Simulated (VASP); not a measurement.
Input of a VASP 6.6.1 run:

Contents of INCAR:

```
PREC = Accurate
ENCUT = 600
EDIFF = 1E-6
ISMEAR = -1
SIGMA = 0.05
LREAL = F
LASPH = T
NELM = 120
ALGO = Normal
ISIF = 2
LWAVE = F
LCHARG = T
GGA = PE
LELF = T
LVHAR = T
NBANDS = 33
GGA_COMPAT = F
```

Contents of KPOINTS:

```
regular mesh
0
Gamma
  4 4 6
```

POSCAR

```
TiO2
1.0
    4.5462780000      0.0000000000      0.0000000000
    0.0000000000      4.5462780000      0.0000000000
    0.0000000000      0.0000000000      3.0174471993
Ti O
2 4
Direct
    0.0000000000      0.0000000000      0.0000000000
    0.5000000000      0.5000000000      0.5000000000
    0.3049600000      0.3049600000      0.0000000000
    0.1950400000      0.8049600000      0.5000000000
    0.6950400000      0.6950400000      0.0000000000
    0.8049600000      0.1950400000      0.5000000000
```

Potentials or basis: VASP PAW PBE potentials, release 64 (Ti_sv, O).

Command:

```bash
$ cat potpaw_PBE.64/Ti_sv/POTCAR potpaw_PBE.64/O/POTCAR > POTCAR
$ mpirun -np 1 vasp_std > vasp.out
```

**Question.** Predict the largest force.

**Answer.** 0.090 eV/Å.

**Question.** Estimate the band gap on the k mesh.

**Answer.** 1.83 eV.

**Question.** Predict the pressure.

**Answer.** 4.6 GPa.

Stress tensor (GPa, compression positive):
```
 7.39  0.00  0.00
 0.00  7.39  0.00
 0.00  0.00 -0.87
```

Caveat: the stress differs along the axes, from -1 to 7 GPa. A k mesh can miss the band edges.

Time and hardware: the PBE single point behind this (6 atoms in its input) took 42 s of wall time on one MPI rank of Intel Xeon (Emerald Rapids). The host was shared with other jobs.
